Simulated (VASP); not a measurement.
# Dy3Br (Cmmm) in VASP: relaxation of cell and atoms with PBE

Aim: the relaxation of cell and atoms of Dy3Br with PBE.

All numbers are computed with VASP 6.6.1; they aren't measurements. Logs are shortened: lines on timing, memory, paths and dates and some standing lists are left out, and cuts for length are marked.

**1. The cell of the first run**

The structure is orthorhombic, space group Cmmm (No. 65). The conventional cell has a = 3.829 Å, b = 5.964 Å, c = 10.353 Å, α = 90.00°, β = 90.00°, γ = 90.00°. Within 4.1 Å of Dy (site symmetry mm2) lie 4 Br at 3.08 to 3.83 Å and 10 Dy at 3.37 to 4.07 Å. Within 4.4 Å of Dy (site symmetry mmm) lie 14 Dy at 3.37 to 4.07 Å. Within 4.0 Å of Br (site symmetry mmm) lie 8 Dy at 3.08 to 3.83 Å and 6 Br at 3.54 to 3.83 Å.

The cell was generated, and may not be a known phase.

**2. Relaxation of cell and atoms, PBE**

File INCAR:

```
PREC = Accurate ; ENCUT = 500
EDIFF = 1E-7 ; ISMEAR = 0
SIGMA = 0.1 ; LREAL = F
LASPH = T ; NELM = 200
ALGO = Normal ; ISIF = 3
LWAVE = F ; LCHARG = F
GGA = PE ; IBRION = 2
NSW = 100 ; EDIFFG = -0.01
GGA_COMPAT = F ; NELMIN = 4
LMAXMIX = 6
```

File KPOINTS:

```
regular mesh
0
Gamma
  14 14 6
```

File POSCAR:

```
Dy3Br
1.0
    1.9146641969     -2.9820466180      0.0000000000
    1.9146641969      2.9820466180      0.0000000000
    0.0000000000      0.0000000000     10.3530380497
Dy Br
3 1
Direct
    0.5000000000      0.5000000000      0.7674849846
    0.0000000000      0.0000000000      0.5000000000
    0.5000000000      0.5000000000      0.2325150154
    0.0000000000      0.0000000000      0.0000000000
```

Potentials or basis: VASP PAW PBE potentials, release 64 (Dy_3, Br), 4f in core.

Run with:

```bash
> cat potpaw_PBE.64/Dy_3/POTCAR potpaw_PBE.64/Br/POTCAR > POTCAR
> mpirun -np 1 vasp_std > vasp.out
```

OUTCAR:

```text
PREC = Accurate
   ENCUT = 500
   EDIFF = 1E-7
   ISMEAR = 0
   LREAL = F
   LASPH = T
   NELM = 200
   ISIF = 3
   GGA = PE
   IBRION = 2
   NSW = 100
   EDIFFG = -0.01
   NELMIN = 4

 ion  position               nearest neighbor table
   1  0.500  0.500  0.767-   4 3.08   4 3.08   2 3.37   2 3.37
   2  0.000  0.000  0.500-   1 3.37   3 3.37   1 3.37   3 3.37
   3  0.500  0.500  0.233-   4 3.08   4 3.08   2 3.37   2 3.37
   4  0.000  0.000  0.000-   1 3.08   3 3.08   1 3.08   3 3.08

  LATTYP: Found a base centered orthorhombic cell.
 ALAT       =     3.8293283938
 B/A-ratio  =     1.5574776103
 C/A-ratio  =     2.7036171843

  Lattice vectors:

 A1 = (   1.9146641969,  -2.9820466180,   0.0000000000)
 A2 = (   1.9146641969,   2.9820466180,   0.0000000000)
 A3 = (   0.0000000000,   0.0000000000,  10.3530380497)

Analysis of symmetry for initial positions (statically):
=====================================================================
 Subroutine PRICEL returns:
 Original cell was already a primitive cell.

 Routine SETGRP: Setting up the symmetry group for a
 base centered orthorhombic supercell.

 Subroutine GETGRP returns: Found  8 space group operations
 (whereof  8 operations were pure point group operations)
 out of a pool of  8 trial point group operations.

The static configuration has the point symmetry D_2h.

Analysis of symmetry for dynamics (positions and initial velocities):
=====================================================================
 Subroutine PRICEL returns:
 Original cell was already a primitive cell.

 Routine SETGRP: Setting up the symmetry group for a
 base centered orthorhombic supercell.

 Subroutine GETGRP returns: Found  8 space group operations
 (whereof  8 operations were pure point group operations)
 out of a pool of  8 trial point group operations.

The dynamic configuration has the point symmetry D_2h.

 Subroutine INISYM returns: Found  8 space group operations
 (whereof  8 operations are pure point group operations),
 and found     1 'primitive' translations

----------------------------------------------------------------------------------------

                                     Primitive cell

  volume of cell :     118.2238

  direct lattice vectors                    reciprocal lattice vectors
[... 98 lines left out ...]
   ISYM   =      2    0-nonsym 1-usesym 2-fastsym
   POTIM  = 0.5000    time-step for ionic-motion
   TEBEG  =    0.0;   TEEND  =   0.0 temperature during run
   PSTRESS=    0.0 pullay stress
   NELECT =      34.0000    total number of electrons
   NUPDOWN=      -1.0000    fix difference up-down
   EMIN   =  10.00;   EMAX   =-10.00  energy-range for DOS
   EFERMI =   0.00;   METHOD = LEGACY
   ISMEAR =     0;   SIGMA  =   0.10  broadening in eV -4-tet -1-fermi 0-gaus
   EFERMI_NEDOS =   21; number of points for ismear=-14 and -15
   IALGO  =     38    algorithm
   IMIX   =      4    mixing-type and parameters
     AMIX     =   0.40;   BMIX     =  1.00
     AMIX_MAG =   1.60;   BMIX_MAG =  1.00
  volume/ion in A,a.u.               =      29.56       199.45
  Fermi-wavevector in a.u.,A,eV,Ry     =   1.080603  2.042044 15.887563  1.167703
  Thomas-Fermi vector in A             =   2.216598
   LORBIT       =      0    0 simple, 1 ext, 2 COOP (PROOUT), +10 PAW based schemes
   GGA     = PE    functional components
   LHFCALC =     F    Hartree Fock is set to
   AEXX    =    0.0000 exact exchange contribution
   IVDW    =     0    specifies the selected vdW correction
   LEPSILON=     F    determine dielectric tensor
   LRPA    =     F    only Hartree local field effects (RPA)
 conjugate gradient relaxation of ions
 non-spin polarized calculation
 Gauss-broadening in eV      SIGMA  =   0.10
  energy-cutoff  :      500.00
  volume of cell :      118.22
 maximum number of plane-waves:      3027
 NGX is ok and might be reduce to    28

--------------------------------------- Ionic step        1  -------------------------------------------

 number of electron      34.0000002 magnetization

 Free energy of the ion-electron system (eV)
  ---------------------------------------------------
  ext. energy  EPLUGINS =         0.00000000
  ---------------------------------------------------
  free energy    TOTEN  =       -16.89941040 eV

  energy without entropy =      -16.87148151  energy(sigma->0) =      -16.88544595

------------------------ aborting loop because EDIFF is reached ----------------------------------------

  FORCE on cell =-STRESS in cart. coord.  units (eV):
  Direction    XX          YY          ZZ          XY          YZ          ZX
  --------------------------------------------------------------------------------------
  -------------------------------------------------------------------------------------
  Total        0.1357570      0.2315060      0.0193096      0.0000000      0.0000000      0.0000000
  in kB        1.8397885      3.1373868      0.2616853      0.0000000      0.0000000      0.0000000
  external PRESSURE =       1.7462869 kB  Pullay stress =       0.0000000 kB
[... 101 lines left out ...]
--------------------------------------- Ionic step        4  -------------------------------------------

 number of electron      34.0000002 magnetization

 Free energy of the ion-electron system (eV)
  ---------------------------------------------------
  ext. energy  EPLUGINS =         0.00000000
  ---------------------------------------------------
  free energy    TOTEN  =       -16.89990148 eV

  energy without entropy =      -16.87185191  energy(sigma->0) =      -16.88587669

 E-fermi :   4.0252     XC(G=0):  -9.7699

 val. band max:        4.0237278251   @ k =   0.3571   0.0000   0.1667
 cond. band min:       4.0253236673   @ k =   0.3571   0.0714   0.3333
 fundamental gap:      0.0015958422
 Fermi energy:         4.0251602749

 k-point     1 :       0.0000    0.0000    0.0000
  band No.  band energies     occupation
      1     -20.1765      2.00000
      2     -20.1244      2.00000
      3     -19.7281      2.00000
      4     -19.7133      2.00000
      5     -19.6386      2.00000
      6     -19.6379      2.00000
[... 565 lines left out ...]
     20       4.5546      0.00000
     21       5.0558      0.00000

 [... further k-points ...]

------------------------ aborting loop because EDIFF is reached ----------------------------------------

  FORCE on cell =-STRESS in cart. coord.  units (eV):
  Direction    XX          YY          ZZ          XY          YZ          ZX
  --------------------------------------------------------------------------------------
  -------------------------------------------------------------------------------------
  Total        0.0054865     -0.0009393     -0.0071287      0.0000000      0.0000000      0.0000000
  in kB        0.0740130     -0.0126707     -0.0961674      0.0000000      0.0000000      0.0000000
  external PRESSURE =      -0.0116084 kB  Pullay stress =       0.0000000 kB
[... 19 lines left out ...]
  FREE ENERGIE OF THE ION-ELECTRON SYSTEM (eV)
  ---------------------------------------------------
  free  energy   TOTEN  =       -16.8999014767 eV

  energy  without entropy=      -16.8718519052  energy(sigma->0) =      -16.88587669

 reached required accuracy - stopping structural energy minimisation
```

CONTCAR:

```text
Dy3Br
   1.00000000000000
     1.9178868134529237   -2.9918443690758845    0.0000000000000000
     1.9178868134529237    2.9918443690758845    0.0000000000000000
     0.0000000000000000    0.0000000000000000   10.3491223991974444
  Dy              Br
     3     1
Direct
     0.5000000000000000    0.5000000000000000    0.7674492417787834
     1.0000000000000000    1.0000000000000000    0.5000000000000000
     0.5000000000000000    0.5000000000000000    0.2325507582212166
     1.0000000000000000    1.0000000000000000    0.0000000000000000

  0.00000000E+00  0.00000000E+00  0.00000000E+00
  0.00000000E+00  0.00000000E+00  0.00000000E+00
  0.00000000E+00  0.00000000E+00  0.00000000E+00
  0.00000000E+00  0.00000000E+00  0.00000000E+00
```

Run time: 11 min. Hardware: 1 thread of Intel Xeon 6975P-C (Granite Rapids), shared host; peak memory 0.62 GiB.

Results:

| Property | Result |
| --- | --- |
| Free energy | -16.8999 eV |
| Relaxed volume | 29.69 Å³/atom |
| Relaxed cell | a = 3.554 Å, b = 3.554 Å, c = 10.349 Å, α = 90.00°, β = 90.00°, γ = 114.68° |
| Space group after relaxing (to 0.1 Å) | Cmmm (No. 65) |
| Energy gained by relaxing | 0.1 meV/atom |
| Ionic steps | 4 |
| Pressure after relaxing | 0.0 GPa |
| Largest force after relaxing | 0.005 eV/Å |
| Band gap on the k mesh | zero (bands 17 and 18 overlap by 1.44 eV) |

Forces on the atoms (eV/Å):
```
Dy   0.000  0.000 -0.005
Dy   0.000  0.000  0.000
Dy   0.000  0.000  0.005
Br   0.000  0.000  0.000
```

The path:
```tsv
step	energy change (eV)	largest force (eV/Å)	pressure (GPa)	volume (Å³)
1	0.0000	0.0008	0.17	118.22
2	-0.0005	0.0062	-0.01	118.78
3	-0.0005	0.0066	-0.02	118.82
4	-0.0005	0.0053	0.00	118.77
```

Final structure:
```
Dy Br
1.0
     1.91789   -2.99184    0.00000
     1.91789    2.99184    0.00000
     0.00000    0.00000   10.34912
Dy Br
3 1
Direct
  0.50000 0.50000 0.76745
  0.00000 0.00000 0.50000
  0.50000 0.50000 0.23255
  0.00000 0.00000 0.00000
```

Levels at points of the mesh, in eV from the Fermi level:
```csv
k point,band 13,band 14,band 15,band 16,band 17,band 18,band 19,band 20,band 21
"(0.00, 0.00, 0.00)",-4.30,-3.39,-2.47,-2.23,0.56,0.86,0.96,1.11,1.16
"(0.50, 0.00, 0.00)",-4.30,-2.08,-1.93,-1.12,-0.21,0.09,0.41,0.71,1.02
"(0.50, 0.50, 0.00)",-5.26,-1.96,-1.55,-1.46,-0.31,-0.26,0.37,0.56,1.38
"(0.00, 0.00, 0.50)",-4.07,-3.42,-3.39,-1.82,0.41,0.63,0.86,1.19,1.74
"(0.50, 0.00, 0.50)",-4.30,-1.87,-1.74,-1.58,0.08,0.10,0.14,0.41,1.33
"(0.50, 0.50, 0.50)",-5.27,-1.63,-1.31,-1.30,-0.89,-0.75,0.78,0.81,1.01
```

Caveat: spin-orbit coupling is left out, which moves the levels of the heavy elements; the 4f electrons are frozen in the core, so they carry no moment and show no levels; the run has no spin polarisation. Spin polarisation is off, so any magnetic state and its effect on volume and gap are missing.
